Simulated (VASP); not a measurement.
# Sc (Fm-3m) in VASP: single point with PBEsol

Aim: the single point of Sc with PBEsol.

All numbers are computed with VASP 6.6.1; they aren't measurements. Logs are shortened: lines on timing, memory, paths and dates and some standing lists are left out, and cuts for length are marked.

### Step 1. The cell of the first run

Symmetry: Fm-3m, No. 225, cubic system. Conventional cell: a = 4.549 Å, b = 4.549 Å, c = 4.549 Å, α = 90.00°, β = 90.00°, γ = 90.00°. Sc (site symmetry m-3m) has 12 Sc at 3.22 Å within 4.2 Å.

This isn't the form of Sc at room conditions, which is hcp.

### Step 2. Single point, PBEsol

INCAR reads:

```
PREC     = Accurate       # precision mode
ENCUT    = 520            # plane-wave cutoff, eV
EDIFF    = 1E-6           # SCF threshold, eV
ISMEAR   = 1              # smearing method
SIGMA    = 0.05           # smearing width, eV
LREAL    = False          # projectors in reciprocal space
LASPH    = True           # aspherical terms in the spheres
NELM     = 80             # most SCF steps
ALGO     = Normal         # electronic algorithm
ISIF     = 2              # what is computed and relaxed
LWAVE    = False          # write WAVECAR
LCHARG   = True           # write CHGCAR
GGA      = PS             # functional
LELF     = True           # ELF
LVHAR    = True         
NBANDS   = 30             # bands
```

KPOINTS reads:

```
Automatic mesh
0
Gamma
  6 6 6
```

POSCAR reads:

```
Sc
1.0
    4.5487226549      0.0000000000      0.0000000000
    0.0000000000      4.5487226549      0.0000000000
    0.0000000000      0.0000000000      4.5487226549
Sc
4
Direct
    0.0000000000      0.0000000000      0.0000000000
    0.0000000000      0.5000000000      0.5000000000
    0.5000000000      0.0000000000      0.5000000000
    0.5000000000      0.5000000000      0.0000000000
```

Potentials or basis: VASP PAW PBE potentials, release 64 (Sc_sv).

Command:

```
$ cat potpaw_PBE.64/Sc_sv/POTCAR > POTCAR
$ mpirun -np 1 vasp_std > vasp.out
```

OUTCAR:

```text
PREC = Accurate
   ENCUT = 520
   EDIFF = 1E-6
   ISMEAR = 1
   LREAL = False
   LASPH = True
   NELM = 80
   ISIF = 2
   GGA = PS

 ion  position               nearest neighbor table
   1  0.000  0.000  0.000-   2 3.22   3 3.22   4 3.22   2 3.22   3 3.22   2 3.22   4 3.22   2 3.22
                             3 3.22   4 3.22   3 3.22   4 3.22
   2  0.000  0.500  0.500-   1 3.22   3 3.22   4 3.22   1 3.22   4 3.22   1 3.22   3 3.22   1 3.22
                             3 3.22   4 3.22   4 3.22   3 3.22
   3  0.500  0.000  0.500-   1 3.22   2 3.22   4 3.22   1 3.22   4 3.22   2 3.22   4 3.22   4 3.22
                             1 3.22   2 3.22   1 3.22   2 3.22
   4  0.500  0.500  0.000-   1 3.22   2 3.22   3 3.22   2 3.22   3 3.22   1 3.22   3 3.22   3 3.22
                             1 3.22   2 3.22   2 3.22   1 3.22

  LATTYP: Found a simple cubic cell.
 ALAT       =     4.5487226549

  Lattice vectors:

 A1 = (   4.5487226549,   0.0000000000,   0.0000000000)
 A2 = (   0.0000000000,   4.5487226549,   0.0000000000)
 A3 = (   0.0000000000,   0.0000000000,   4.5487226549)

Analysis of symmetry for initial positions (statically):
=====================================================================
 Subroutine PRICEL returns following result:

  LATTYP: Found a face centered cubic cell.
 ALAT       =     4.5487226549

  Lattice vectors:

 A1 = (   2.2743613274,  -2.2743613274,   0.0000000000)
 A2 = (   2.2743613274,   0.0000000000,   2.2743613274)
 A3 = (   0.0000000000,  -2.2743613274,   2.2743613274)

   4 primitive cells build up your supercell.

 Routine SETGRP: Setting up the symmetry group for a
 simple cubic supercell.

 Subroutine GETGRP returns: Found 48 space group operations
 (whereof 48 operations were pure point group operations)
 out of a pool of 48 trial point group operations.

The static configuration has the point symmetry O_h .

Analysis of symmetry for dynamics (positions and initial velocities):
=====================================================================
 Subroutine PRICEL returns following result:

  LATTYP: Found a face centered cubic cell.
 ALAT       =     4.5487226549

  Lattice vectors:

 A1 = (   2.2743613274,  -2.2743613274,   0.0000000000)
 A2 = (   2.2743613274,   0.0000000000,   2.2743613274)
 A3 = (   0.0000000000,  -2.2743613274,   2.2743613274)

   4 primitive cells build up your supercell.

 Routine SETGRP: Setting up the symmetry group for a
 simple cubic supercell.

 Subroutine GETGRP returns: Found 48 space group operations
 (whereof 48 operations were pure point group operations)
 out of a pool of 48 trial point group operations.

The dynamic configuration has the point symmetry O_h .

 Subroutine INISYM returns: Found 48 space group operations
 (whereof 48 operations are pure point group operations),
 and found     4 'primitive' translations

----------------------------------------------------------------------------------------

                                     Primitive cell

  volume of cell :      23.5293

  direct lattice vectors                    reciprocal lattice vectors
     2.274361327 -2.274361327  0.000000000     0.219841937 -0.219841937 -0.219841937
     2.274361327  0.000000000  2.274361327     0.219841937  0.219841937  0.219841937
     0.000000000 -2.274361327  2.274361327    -0.219841937 -0.219841937  0.219841937

  length of vectors
     3.216432635  3.216432635  3.216432635     0.380777405  0.380777405  0.380777405

  position of ions in fractional coordinates (direct lattice)
     0.000000000  0.000000000  0.000000000

  ion indices of the primitive-cell ions
   primitive index   ion index
                 1           1

----------------------------------------------------------------------------------------

 KPOINTS: Automatic mesh

Automatic generation of k-mesh.
 Grid dimensions read from file:
 generate k-points for:    6    6    6

 Generating k-lattice:

  Cartesian coordinates                     Fractional coordinates (reciprocal lattice)
     0.036640323  0.000000000  0.000000000     0.166666667  0.000000000  0.000000000
     0.000000000  0.036640323  0.000000000     0.000000000  0.166666667  0.000000000
     0.000000000  0.000000000  0.036640323     0.000000000  0.000000000  0.166666667

  Length of vectors
     0.036640323  0.036640323  0.036640323

  Shift w.r.t. Gamma in fractional coordinates (k-lattice)
     0.000000000  0.000000000  0.000000000

 Subroutine IBZKPT returns following result:
 ===========================================

 Found     20 irreducible k-points:

 Following reciprocal coordinates:
            Coordinates               Weight
  0.000000  0.000000  0.000000      1.000000
  0.166667  0.000000  0.000000      6.000000
  0.333333  0.000000  0.000000      6.000000
  0.500000  0.000000  0.000000      3.000000
  0.166667  0.166667  0.000000     12.000000
  0.333333  0.166667  0.000000     24.000000
[... 12 lines left out ...]
  0.500000  0.500000  0.333333      6.000000
  0.500000  0.500000  0.500000      1.000000
   k-points           NKPTS =     20   k-points in BZ     NKDIM =     20   number of bands    NBANDS=     30
   number of dos      NEDOS =    301   number of ions     NIONS =      4
   total plane-waves  NPLWV =  46656
   dimension x,y,z NGX =    36 NGY =   36 NGZ =   36
   dimension x,y,z NGXF=    72 NGYF=   72 NGZF=   72
   ions per type =               4
   NGX,Y,Z   is equivalent  to a cutoff of  13.16, 13.16, 13.16 a.u.
   NGXF,Y,Z  is equivalent  to a cutoff of  26.31, 26.31, 26.31 a.u.
 SYSTEM =  unknown system
   PREC   = accura    normal or accurate (medium, high low for compatibility)
   ISTART =      0    job   : 0-new  1-cont  2-samecut
   ICHARG =      2    charge: 1-file 2-atom 10-const
   ISPIN  =      1    spin polarized calculation?
   LNONCOLLINEAR =      F non collinear calculations
   LSORBIT =      F    spin-orbit coupling
   LASPH  =      T    aspherical Exc in radial PAW
   ENCUT  =  520.0 eV  38.22 Ry    6.18 a.u.   8.46  8.46  8.46*2*pi/ulx,y,z
   NELM   =     80;   NELMIN=  2; NELMDL= -5     # of ELM steps
   EDIFF  = 0.1E-05   stopping-criterion for ELM
   LREAL  =      F    real-space projection
   EDIFFG = 0.1E-04   stopping-criterion for IOM
   NSW    =      0    number of steps for IOM
   IBRION =     -1    ionic relax: 0-MD 1-quasi-New 2-CG
   NFREE  =      0    steps in history (QN), initial steepest desc. (CG)
   ISIF   =      2    stress and relaxation
   ISYM   =      2    0-nonsym 1-usesym 2-fastsym
   POTIM  = 0.5000    time-step for ionic-motion
   TEBEG  =    0.0;   TEEND  =   0.0 temperature during run
   PSTRESS=    0.0 pullay stress
   NELECT =      44.0000    total number of electrons
   NUPDOWN=      -1.0000    fix difference up-down
   EMIN   =  10.00;   EMAX   =-10.00  energy-range for DOS
   EFERMI =   0.00;   METHOD = LEGACY
   ISMEAR =     1;   SIGMA  =   0.05  broadening in eV -4-tet -1-fermi 0-gaus
   EFERMI_NEDOS =   21; number of points for ismear=-14 and -15
   IALGO  =     38    algorithm
   IMIX   =      4    mixing-type and parameters
     AMIX     =   0.40;   BMIX     =  1.00
     AMIX_MAG =   1.60;   BMIX_MAG =  1.00
  volume/ion in A,a.u.               =      23.53       158.78
  Fermi-wavevector in a.u.,A,eV,Ry     =   1.270583  2.401053 21.964978  1.614380
  Thomas-Fermi vector in A             =   2.403562
   LORBIT       =      0    0 simple, 1 ext, 2 COOP (PROOUT), +10 PAW based schemes
   GGA     = PS    functional components
   LHFCALC =     F    Hartree Fock is set to
   AEXX    =    0.0000 exact exchange contribution
   IVDW    =     0    specifies the selected vdW correction
   LEPSILON=     F    determine dielectric tensor
   LRPA    =     F    only Hartree local field effects (RPA)
 non-spin polarized calculation
 Methfessel and Paxton  Order N= 1 SIGMA  =   0.05
  energy-cutoff  :      520.00
  volume of cell :       94.12
 maximum number of plane-waves:      2560
 NGX is ok and might be reduce to    36

 number of electron      44.0000024 magnetization

 Free energy of the ion-electron system (eV)
  ---------------------------------------------------
  ext. energy  EPLUGINS =         0.00000000
  ---------------------------------------------------
  free energy    TOTEN  =       -26.24705915 eV

  energy without entropy =      -26.24937090  energy(sigma->0) =      -26.24782973

 E-fermi :   3.8835     XC(G=0): -10.1792

 val. band max:        3.8247368047   @ k =   0.3333   0.3333   0.1667
 cond. band min:       3.8944075336   @ k =   0.5000   0.3333   0.3333
 fundamental gap:      0.0696707290
 Fermi energy:         3.8834672146

 k-point     1 :       0.0000    0.0000    0.0000
  band No.  band energies     occupation
      1     -45.1951      2.00000
      2     -45.0970      2.00000
      3     -45.0970      2.00000
      4     -45.0970      2.00000
      5     -24.1076      2.00000
      6     -24.1076      2.00000
[... 22 lines left out ...]
     29       5.9921      0.00000
     30       7.0168      0.00000

 k-point     2 :       0.1667    0.0000    0.0000
  band No.  band energies     occupation
      1     -45.1885      2.00000
      2     -45.1036      2.00000
      3     -45.0970      2.00000
      4     -45.0970      2.00000
      5     -24.0897      2.00000
      6     -24.0897      2.00000
[... 22 lines left out ...]
     29       5.6557      0.00000
     30       6.8186      0.00000

 k-point     3 :       0.3333    0.0000    0.0000
  band No.  band energies     occupation
      1     -45.1706      2.00000
      2     -45.1216      2.00000
      3     -45.0969      2.00000
      4     -45.0969      2.00000
      5     -24.0404      2.00000
      6     -24.0404      2.00000
[... 550 lines left out ...]
     29       5.5548      0.00000
     30       5.5548      0.00000

 k-point    20 :       0.5000    0.5000    0.5000
  band No.  band energies     occupation
      1     -45.1211      2.00000
      2     -45.1211      2.00000
      3     -45.1211      2.00000
      4     -45.1211      2.00000
      5     -24.1385      2.00000
      6     -24.1385      2.00000
[... 22 lines left out ...]
     29       5.4256      0.00000
     30       5.4256      0.00000

------------------------ aborting loop because EDIFF is reached ----------------------------------------

  FORCE on cell =-STRESS in cart. coord.  units (eV):
  Direction    XX          YY          ZZ          XY          YZ          ZX
  --------------------------------------------------------------------------------------
  -------------------------------------------------------------------------------------
  Total        0.0449199      0.0449199      0.0449199      0.0000000      0.0000000     -0.0000000
  in kB        0.7646814      0.7646814      0.7646814      0.0000000      0.0000000     -0.0000000
  external PRESSURE =       0.7646814 kB  Pullay stress =       0.0000000 kB

 VOLUME and BASIS-vectors are now :
 -----------------------------------------------------------------------------
  energy-cutoff  :      520.00
  volume of cell :       94.12
      direct lattice vectors                 reciprocal lattice vectors
     4.548722655  0.000000000  0.000000000     0.219841937  0.000000000  0.000000000
     0.000000000  4.548722655  0.000000000     0.000000000  0.219841937  0.000000000
     0.000000000  0.000000000  4.548722655     0.000000000  0.000000000  0.219841937

 POSITION                                       TOTAL-FORCE (eV/Angst)
 -----------------------------------------------------------------------------------
      0.00000      0.00000      0.00000         0.000000      0.000000      0.000000
      0.00000      2.27436      2.27436         0.000000     -0.000000     -0.000000
      2.27436      0.00000      2.27436         0.000000      0.000000      0.000000
      2.27436      2.27436      0.00000        -0.000000      0.000000      0.000000
 -----------------------------------------------------------------------------------
    total drift:                                0.000000      0.000000      0.000000

  FREE ENERGIE OF THE ION-ELECTRON SYSTEM (eV)
  ---------------------------------------------------
  free  energy   TOTEN  =       -26.2470591498 eV

  energy  without entropy=      -26.2493709047  energy(sigma->0) =      -26.24782973
```

It took 22 s on 1 thread of Intel Xeon 6975P-C (Granite Rapids), shared host; peak memory 0.21 GiB.

Results:

| Quantity | Value |
| --- | --- |
| Free energy | -26.2471 eV |
| Pressure | 0.1 GPa |
| Band gap on the k mesh | zero (bands 22 and 23 overlap by 1.04 eV) |

Caveat: the PAW data sets were made with another functional, which shifts forces and pressure a little.

The gap in the log of VASP goes by the Fermi energy; the results here count the filled bands.